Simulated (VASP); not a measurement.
# Ba2PbWO6 (Fm-3m) in VASP: single point with PBE

Aim: the single point of Ba2PbWO6 with PBE.

All numbers are computed with VASP 6.6.1; they aren't measurements. Logs are shortened: lines on timing, memory, paths and dates and some standing lists are left out, and cuts for length are marked.

## Step 1: The cell of the first run

The structure is cubic, space group Fm-3m (No. 225). Conventional cell: a = 8.424 Å, b = 8.424 Å, c = 8.424 Å, α = 90.00°, β = 90.00°, γ = 90.00°. Ba (site symmetry -43m) has 12 O at 2.98 Å and 4 W at 3.65 Å and 4 Pb at 3.65 Å within 3.9 Å. W (site symmetry m-3m) has 6 O at 1.95 Å within 2.6 Å. O (site symmetry 4mm) has 1 W at 1.95 Å and 1 Pb at 2.26 Å within 2.6 Å. Pb (site symmetry m-3m) has 6 O at 2.26 Å within 3.0 Å.

## Step 2: Single point, PBE

Input file INCAR:

```
PREC = Accurate ; ENCUT = 600
EDIFF = 1E-6 ; ISMEAR = 1
SIGMA = 0.0587 ; LREAL = F
LASPH = T ; NELM = 120
ALGO = Normal ; ISIF = 2
LWAVE = F ; LCHARG = F
GGA = PE ; NBANDS = 53
GGA_COMPAT = F
```

Input file KPOINTS:

```
Automatic mesh
0
Gamma
  5 5 5
```

Input file POSCAR:

```
Ba2PbWO6
1.0
    0.0000000000      4.2118880000      4.2118880000
    4.2118880000      0.0000000000      4.2118880000
    4.2118880000      4.2118880000      0.0000000000
Ba W O Pb
2 1 6 1
Direct
    0.2500000000      0.2500000000      0.2500000000
    0.7500000000      0.7500000000      0.7500000000
    0.0000000000      0.0000000000      0.0000000000
    0.7682000000      0.2318000000      0.2318000000
    0.2318000000      0.7682000000      0.2318000000
    0.2318000000      0.7682000000      0.7682000000
    0.7682000000      0.2318000000      0.7682000000
    0.2318000000      0.2318000000      0.7682000000
    0.7682000000      0.7682000000      0.2318000000
    0.5000000000      0.5000000000      0.5000000000
```

Potentials or basis: VASP PAW PBE potentials, release 64 (Ba_sv, W_sv, O, Pb_d).

Started as:

```
$ cat potpaw_PBE.64/Ba_sv/POTCAR potpaw_PBE.64/W_sv/POTCAR potpaw_PBE.64/O/POTCAR potpaw_PBE.64/Pb_d/POTCAR > POTCAR
$ mpirun -np 1 vasp_std > vasp.out
```

OUTCAR:

```text
PREC = Accurate
   ENCUT = 600
   EDIFF = 1E-6
   ISMEAR = 1
   LREAL = F
   LASPH = T
   NELM = 120
   ISIF = 2
   GGA = PE

 ion  position               nearest neighbor table
   1  0.250  0.250  0.250-   4 2.98   7 2.98   9 2.98   5 2.98   6 2.98   9 2.98   6 2.98   7 2.98
                             8 2.98   4 2.98   5 2.98   8 2.98   3 3.65   3 3.65   3 3.65   3 3.65
   2  0.750  0.750  0.750-   6 2.98   7 2.98   9 2.98   4 2.98   5 2.98   9 2.98   4 2.98   7 2.98
                             8 2.98   5 2.98   6 2.98   8 2.98   3 3.65  10 3.65  10 3.65   3 3.65
   3  0.000  0.000  0.000-   4 1.95   5 1.95   6 1.95   7 1.95   8 1.95   9 1.95   2 3.65   2 3.65
                             1 3.65   2 3.65   2 3.65   1 3.65   1 3.65   1 3.65
   4  0.768  0.232  0.232-   3 1.95  10 2.26   1 2.98   2 2.98   2 2.98   1 2.98
   5  0.232  0.768  0.232-   3 1.95  10 2.26   1 2.98   2 2.98   2 2.98   1 2.98
   6  0.232  0.768  0.768-   3 1.95  10 2.26   2 2.98   2 2.98   1 2.98   1 2.98
   7  0.768  0.232  0.768-   3 1.95  10 2.26   2 2.98   2 2.98   1 2.98   1 2.98
   8  0.232  0.232  0.768-   3 1.95  10 2.26   1 2.98   2 2.98   2 2.98   1 2.98
   9  0.768  0.768  0.232-   3 1.95  10 2.26   2 2.98   2 2.98   1 2.98   1 2.98
  10  0.500  0.500  0.500-   4 2.26   5 2.26   6 2.26   7 2.26   8 2.26   9 2.26   1 3.65   1 3.65
                             1 3.65   2 3.65   1 3.65   2 3.65   2 3.65   2 3.65

  LATTYP: Found a face centered cubic cell.
 ALAT       =     8.4237760000

  Lattice vectors:

 A1 = (   0.0000000000,   4.2118880000,   4.2118880000)
 A2 = (   4.2118880000,   0.0000000000,   4.2118880000)
 A3 = (   4.2118880000,   4.2118880000,   0.0000000000)

Analysis of symmetry for initial positions (statically):
=====================================================================
 Subroutine PRICEL returns:
 Original cell was already a primitive cell.

 Routine SETGRP: Setting up the symmetry group for a
 face centered cubic supercell.

 Subroutine GETGRP returns: Found 48 space group operations
 (whereof 48 operations were pure point group operations)
 out of a pool of 48 trial point group operations.

The static configuration has the point symmetry O_h .

Analysis of symmetry for dynamics (positions and initial velocities):
=====================================================================
 Subroutine PRICEL returns:
 Original cell was already a primitive cell.

 Routine SETGRP: Setting up the symmetry group for a
 face centered cubic supercell.

 Subroutine GETGRP returns: Found 48 space group operations
 (whereof 48 operations were pure point group operations)
 out of a pool of 48 trial point group operations.

The dynamic configuration has the point symmetry O_h .

 Subroutine INISYM returns: Found 48 space group operations
 (whereof 48 operations are pure point group operations),
[... 111 lines left out ...]
   EFERMI =   0.00;   METHOD = LEGACY
   ISMEAR =     1;   SIGMA  =   0.06  broadening in eV -4-tet -1-fermi 0-gaus
   EFERMI_NEDOS =   21; number of points for ismear=-14 and -15
   IALGO  =     38    algorithm
   IMIX   =      4    mixing-type and parameters
     AMIX     =   0.40;   BMIX     =  1.00
     AMIX_MAG =   1.60;   BMIX_MAG =  1.00
  volume/ion in A,a.u.               =      14.94       100.85
  Fermi-wavevector in a.u.,A,eV,Ry     =   1.351080  2.553171 24.836314  1.825418
  Thomas-Fermi vector in A             =   2.478532
   LORBIT       =      0    0 simple, 1 ext, 2 COOP (PROOUT), +10 PAW based schemes
   GGA     = PE    functional components
   LHFCALC =     F    Hartree Fock is set to
   AEXX    =    0.0000 exact exchange contribution
   IVDW    =     0    specifies the selected vdW correction
   LEPSILON=     F    determine dielectric tensor
   LRPA    =     F    only Hartree local field effects (RPA)
 non-spin polarized calculation
 Methfessel and Paxton  Order N= 1 SIGMA  =   0.06
  energy-cutoff  :      600.00
  volume of cell :      149.44
 maximum number of plane-waves:      5029
   NGX = 23   NGY = 23   NGZ = 23

 number of electron      83.9999999 magnetization

 Free energy of the ion-electron system (eV)
  ---------------------------------------------------
  ext. energy  EPLUGINS =         0.00000000
  ---------------------------------------------------
  free energy    TOTEN  =       -71.52439738 eV

  energy without entropy =      -71.52485095  energy(sigma->0) =      -71.52454857

 E-fermi :   6.6180     XC(G=0): -10.8220

 val. band max:        6.5654976054   @ k =   0.4000   0.0000   0.0000
 cond. band min:       6.7247504553   @ k =   0.4000   0.4000   0.0000
 fundamental gap:      0.1592528499
 Fermi energy:         6.6180180745

 k-point     1 :       0.0000    0.0000    0.0000
  band No.  band energies     occupation
      1     -70.5409      2.00000
      2     -34.7258      2.00000
      3     -34.7258      2.00000
      4     -34.7258      2.00000
      5     -21.9057      2.00000
      6     -21.7819      2.00000
[... 549 lines left out ...]
     52      11.2825      0.00000
     53      11.3090      0.00000

------------------------ aborting loop because EDIFF is reached ----------------------------------------

  FORCE on cell =-STRESS in cart. coord.  units (eV):
  Direction    XX          YY          ZZ          XY          YZ          ZX
  --------------------------------------------------------------------------------------
  -------------------------------------------------------------------------------------
  Total       12.8010658     12.8010658     12.8010658      0.0000000      0.0000000      0.0000000
  in kB      137.2449186    137.2449186    137.2449186      0.0000000      0.0000000      0.0000000
  external PRESSURE =     137.2449186 kB  Pullay stress =       0.0000000 kB

 VOLUME and BASIS-vectors are now :
 -----------------------------------------------------------------------------
  energy-cutoff  :      600.00
  volume of cell :      149.44
      direct lattice vectors                 reciprocal lattice vectors
     0.000000000  4.211888000  4.211888000    -0.118711609  0.118711609  0.118711609
     4.211888000  0.000000000  4.211888000     0.118711609 -0.118711609  0.118711609
     4.211888000  4.211888000  0.000000000     0.118711609  0.118711609 -0.118711609

 POSITION                                       TOTAL-FORCE (eV/Angst)
 -----------------------------------------------------------------------------------
      2.10594      2.10594      2.10594         0.000000     -0.000000     -0.000000
      6.31783      6.31783      6.31783        -0.000000     -0.000000     -0.000000
      0.00000      0.00000      0.00000        -0.000000     -0.000000     -0.000000
      1.95263      4.21189      4.21189        -2.364484     -0.000000     -0.000000
      4.21189      1.95263      4.21189        -0.000000     -2.364484     -0.000000
      6.47114      4.21189      4.21189         2.364484     -0.000000     -0.000000
      4.21189      6.47114      4.21189        -0.000000      2.364484     -0.000000
      4.21189      4.21189      1.95263        -0.000000     -0.000000     -2.364484
      4.21189      4.21189      6.47114        -0.000000     -0.000000      2.364484
      4.21189      4.21189      4.21189        -0.000000     -0.000000     -0.000000
 -----------------------------------------------------------------------------------
    total drift:                                0.000000      0.000000     -0.000000

  FREE ENERGIE OF THE ION-ELECTRON SYSTEM (eV)
  ---------------------------------------------------
  free  energy   TOTEN  =       -71.5243973759 eV

  energy  without entropy=      -71.5248509516  energy(sigma->0) =      -71.52454857
```

stdout:

```text
POSCAR found type information on POSCAR BaW O Pb
 POSCAR found :  4 types and      10 ions
 scaLAPACK will be used
 LDA part: xc-table for (Slater+PW92), standard interpolation
 POSCAR, INCAR and KPOINTS ok, starting setup
 FFT: planning ... GRIDC
 FFT: planning ... GRID_SOFT
 FFT: planning ... GRID
 WAVECAR not read
 entering main loop
```

Run time: 2.4 min. Hardware: 1 thread of Intel Xeon (Emerald Rapids), shared host; peak memory 0.38 GiB.

Results:

| Property | Result |
| --- | --- |
| Free energy | -71.5244 eV |
| Pressure | 13.7 GPa |
| Largest force | 2.364 eV/Å |
| Band gap on the k mesh | 0.16 eV (least direct gap 0.38 eV) |

Forces on the atoms (eV/Å):
```
Ba   0.000  0.000  0.000
Ba   0.000  0.000  0.000
W    0.000  0.000  0.000
O   -2.364  0.000  0.000
O    0.000 -2.364  0.000
O    2.364  0.000  0.000
O    0.000  2.364  0.000
O    0.000  0.000 -2.364
O    0.000  0.000  2.364
Pb   0.000  0.000  0.000
```

Caveat: the cell stands under pressure; spin-orbit coupling is left out, which moves the levels of the heavy elements; an odd mesh through Γ misses points on the zone boundary, where band edges can lie; forces of over 1 eV/Å act on the atoms, so gaps and moduli don't describe the material at rest.
